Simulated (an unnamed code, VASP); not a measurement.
# HfC in VASP and in the unnamed code

```
Hf C
1.0
    -1.39667    2.49718    1.84734
     1.39667   -2.49718    1.84734
     1.39667    2.49718   -1.84734
Hf C
1 1
Cartesian
  0.0000 0.0000 3.6382
  0.0000 2.4972 0.6630
```

Alike in both runs: functional HSE06; k mesh 6 × 6 × 6; occupations fermi-dirac, width 0.05 eV; no spin polarisation.

|  | VASP | unnamed code |
| --- | --- | --- |
| version | VASP 6.6.1 | unnamed code |
| potentials or method | VASP PAW PBE potentials, release 64 (Hf_pv, C) | unnamed-code PAW |
| plane-wave cutoff (eV) | 520 | 420 |
| valence electrons in the cell | 14 | 30 |
| task | single point | band structure |

```csv
,VASP,unnamed code,unnamed code less VASP
gap on the k mesh at the Fermi level (eV),1.11,1.12,+0.011
least direct gap on the mesh (eV),1.49,1.50,+0.003
rms of the force components (eV/Å),6.880,6.873,-0.0071
```

Atom by atom the forces differ by 0.007 eV/Å (rms over components). VASP's potentials hold 14 valence electrons a cell and the unnamed code's 30, so a difference there can come from the potentials and not from the codes.

The k mesh is coarse, so the values compare programs but aren't converged. Spin-orbit coupling is off throughout.

How long it took:

|  | VASP | unnamed code |
| --- | --- | --- |
| wall time | not given | 75 s |
| run on | 1 core | 2 threads |
| processor | Intel Xeon 6975P-C (Granite Rapids) | AMD EPYC 7R13 (Zen 3) |
| GPUs | none | 1 NVIDIA H100 GPU |
| launch command | `mpirun -np 1 vasp_std > vasp.out` | not recorded |

Each run was timed once on a shared host, so it is rough. A run may also have computed things that aren't shown. The unnamed code was a development build.
